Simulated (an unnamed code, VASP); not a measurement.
# Sb in VASP and in the unnamed code

File INCAR:

```
SYSTEM = Sb
ALGO = Normal
EDIFF = 1E-7
ENCUT = 520
GGA = CA
ISIF = 2
ISMEAR = 1
LASPH = .True.
LCHARG = .False.
LREAL = .False.
LWAVE = .False.
NBANDS = 12
NELM = 60
PREC = Accurate
SIGMA = 0.6
```

Contents of KPOINTS:

```
k-points
0
Gamma
  9 9 9
  0 0 0
```

Contents of POSCAR:

```
Sb
1.0
    2.1456002536      1.2387628840      3.6587425366
   -2.1456002536      1.2387628840      3.6587425366
    0.0000000000     -2.4775257680      3.6587425366
Sb
2
Direct
    0.2359371474      0.2359371474      0.2359371474
    0.7640628526      0.7640628526      0.7640628526
```

Input for the unnamed code:

```yaml
crystal:
  lattice:
    - [2.1456002536, 1.238762884, 3.6587425366]
    - [-2.1456002536, 1.238762884, 3.6587425366]
    - [0.0, -2.477525768, 3.6587425366]
  atoms:
    - { symbol: Sb, position: [0.2359371474, 0.2359371474, 0.2359371474] }
    - { symbol: Sb, position: [0.7640628526, 0.7640628526, 0.7640628526] }
hamiltonian:
  xc: lda
  pseudopotentials:
    kind: paw
    paw:
      Sb: "pseudopotentials/Sb.paw"
basis:
  ecutwfc: 420
  fft_grid_basis: typed
kpoints:
  mp_grid: { grid: [9, 9, 9], shift: [0, 0, 0] }
magnetization:
  spin_polarized: false
scf:
  occupations: { method: cold, width: 0.6 }
  lower_state_search: "off"
output:
  stress: true
```

Alike in both runs: task single point; functional LDA; k mesh 9 × 9 × 9; no spin polarisation.

|  | VASP | unnamed code |
| --- | --- | --- |
| version | VASP 6.6.1 | unnamed code |
| potentials or method | VASP PAW LDA potentials, release 64 (Sb), cutoff 520 eV | plane waves (420 eV) with PAW, scalar-relativistic |
| occupations | methfessel-paxton of order 1, width 0.6 eV | cold, width 0.6 eV |
| valence electrons in the cell | 10 | 30 |

VASP gave:

```
pressure (GPa)                                                : 0.2
traceless stress, the component that is largest in VASP (GPa) : -0.03
```

Task: Estimate the unnamed code's values.

Result: Pressure (GPa): -0.2; traceless stress, the component that is largest in VASP (GPa): 0.35.

LDA's correlation is that of Perdew and Zunger in VASP and of Perdew and Wang (1992) in the unnamed code. VASP's potentials hold 10 valence electrons a cell and the unnamed code's 30, so a difference there can come from the potentials and not from the codes.

Neither program's run includes spin-orbit coupling.

How long it took:

|  | VASP | unnamed code |
| --- | --- | --- |
| wall time | not given | 3.9 s |
| run on | 1 core | 2 threads |
| processor | AMD EPYC 7R43 (Zen 3) | Intel Xeon Platinum 8259CL (Skylake/Cascade Lake) |
| launch command | `mpirun -np 1 vasp_std > vasp.out` | `dft run input.yaml --threads 2 --pin off --max-ram 5120MiB --backend cpu --events-out ev --progress --plain --runs-dir out` |

Each time is that of a single run on a shared host, so it is rough. A run may also have computed things that aren't shown. The unnamed code was a development build. These times show the scale of the cost.
